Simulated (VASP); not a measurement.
Write the native input for VASP 6.6.1 that does the following.

```
Task                   : relaxation of cell and atoms
Functional             : PBE
Potentials or basis    : VASP PAW PBE potentials, release 64 (W_sv, S)
Cutoff                 : 600 eV
k mesh                 : 12 × 12 × 4
Occupations            : gaussian, width 0.1 eV
Spin                   : no spin polarisation
Target pressure        : 60 GPa
Dipole correction      : no
Further INCAR settings : ALGO = Normal; EDIFF = 1e-06; IBRION = 2; EDIFFG = -0.008; NSW = 70; ISIF = 3
```

The structure of WS2 lies in POSCAR:

```
WS2
1.0
    2.9270744220      0.0000000000      0.0000000000
   -1.4635372110      2.5349208082      0.0000000000
    0.0000000000      0.0000000000     10.6486914194
W S
2 4
Direct
    0.3333333333      0.6666666667      0.2500000000
    0.6666666667      0.3333333333      0.7500000000
    0.3333333333      0.6666666667      0.6047086461
    0.6666666667      0.3333333333      0.1047086461
    0.3333333333      0.6666666667      0.8952913539
    0.6666666667      0.3333333333      0.3952913539
```

One way to write it, as run:

INCAR

```
PREC = Accurate ; ENCUT = 600
EDIFF = 1E-6 ; ISMEAR = 0
SIGMA = 0.1 ; LREAL = F
LASPH = T ; NELM = 100
ALGO = Normal ; ISIF = 3
LWAVE = F ; LCHARG = F
GGA = PE ; IBRION = 2
NSW = 70 ; EDIFFG = -0.008
PSTRESS = 600.0
```

KPOINTS

```
Automatic mesh
0
Gamma
  12 12 4
```

Potentials or basis: VASP PAW PBE potentials, release 64 (W_sv, S).

The run is started by

```console
$ cat potpaw_PBE.64/W_sv/POTCAR potpaw_PBE.64/S/POTCAR > POTCAR
$ mpirun -np 1 vasp_std > vasp.out
```

It gave:

```
Relaxed volume                                             : 12.69 Å³/atom
Relaxed cell                                               : a = 2.893 Å, b = 2.893 Å, c = 10.502 Å, α = 90.00°, β = 90.00°, γ = 120.00°
Space group after relaxing (to 0.1 Å)                      : P6_3/mmc (No. 194)
Energy change on relaxing (the run minimises the enthalpy) : +135.2 meV/atom
Ionic steps                                                : 7
Pressure after relaxing                                    : 60.1 GPa
Largest force after relaxing                               : 0.007 eV/Å
Band gap on the k mesh                                     : zero (bands 26 and 27 overlap by 0.82 eV)
```

Caveat: the cell is relaxed towards a set pressure, so the run minimises the enthalpy, not the energy; spin-orbit coupling is left out, which moves the levels of the heavy elements.

Run time: 12 min on 1 thread of Intel(R) Xeon(R) Platinum 8259CL CPU @ 2.50GHz (Skylake/Cascade Lake), on a shared host, peak memory 0.32 GiB.
